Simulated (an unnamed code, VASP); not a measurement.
# Two plane-wave programs on RbN

File POSCAR:

```
RbN
1.0
    4.3117910000      0.0000000000      0.0000000000
    0.0000000000      4.3117910000      0.0000000000
    0.0000000000      0.0000000000      4.3117910000
N Rb
1 1
Direct
    0.5000000000      0.5000000000      0.5000000000
    0.0000000000      0.0000000000      0.0000000000
```

INCAR.step1

```
PREC = Accurate
ENCUT = 660
ISMEAR = -1
SIGMA = 0.1
LREAL = F
LASPH = T
NELM = 120
NBANDS = 14
GGA = PE
ALGO = Normal
EDIFF = 1E-5
LWAVE = T
LCHARG = F
GGA_COMPAT = F
```

INCAR.step2

```
PREC = Accurate
ENCUT = 660
EDIFF = 1E-6
ISMEAR = -1
SIGMA = 0.1
LREAL = F
LASPH = T
NELM = 120
ALGO = Normal
ISIF = 2
LWAVE = F
LCHARG = F
METAGGA = R2SCAN
LMIXTAU = T
NBANDS = 14
ISTART = 1
GGA_COMPAT = F
```

The input KPOINTS:

```
Automatic mesh
0
Gamma
  8 8 8
```

Input for the unnamed code:

```yaml
crystal:
  lattice:
    - [4.311791, 0.0, 0.0]
    - [0.0, 4.311791, 0.0]
    - [0.0, 0.0, 4.311791]
  atoms:
    - { symbol: "N", position: [0.5, 0.5, 0.5] }
    - { symbol: Rb, position: [0.0, 0.0, 0.0] }
  symmetry: { tolerance: 0.0003 }
kpoints:
  mp_grid: { grid: [8, 8, 8], shift: [0, 0, 0] }
  band_path:
    path:
      - [0.0, 0.0, 0.0]
      - [0.0, 0.5, 0.0]
      - [0.5, 0.5, 0.0]
      - [0.0, 0.0, 0.0]
      - [0.5, 0.5, 0.5]
      - [0.0, 0.5, 0.0]
      - [0.5, 0.5, 0.5]
      - [0.5, 0.5, 0.0]
    npoints: 8
magnetization:
  spin_polarized: false
scf:
  occupations: { method: fermi_dirac }
  lower_state_search: "off"
  max_iter: 200
hamiltonian:
  pseudopotentials: { kind: paw }
  xc: r2scan
basis:
  ecutwfc: 500
  fft_grid_basis: typed
output:
  forces: true
  stress: true
  eigenvalues: true
  bader: true
  populations: true
  elf: true
  write_potential: true
  volumetric_format: npy
  dos:
    e_range: [-12, 8]
    de: 0.05
    projected: { site_lists: { "N": ["N"], Rb: [Rb] } }
checkpoint:
  read: saved_state
```

Alike in both runs: task single point; functional r2SCAN; k mesh 8 × 8 × 8; no spin polarisation.

```csv
,VASP,unnamed code
version,VASP 6.6.1,unnamed code
potentials or method,"VASP PAW PBE potentials, release 64 (N, Rb_sv)",PAW plane waves
plane-wave cutoff (eV),660,500
occupations,"fermi-dirac, width 0.1 eV",fermi-dirac
valence electrons in the cell,14,14
```

|  | VASP | unnamed code | unnamed code less VASP |
| --- | --- | --- | --- |
| pressure (GPa) | -4.3 | -4.2 | +0.02 |

VASP's potentials were made for PBE, not for r2SCAN.
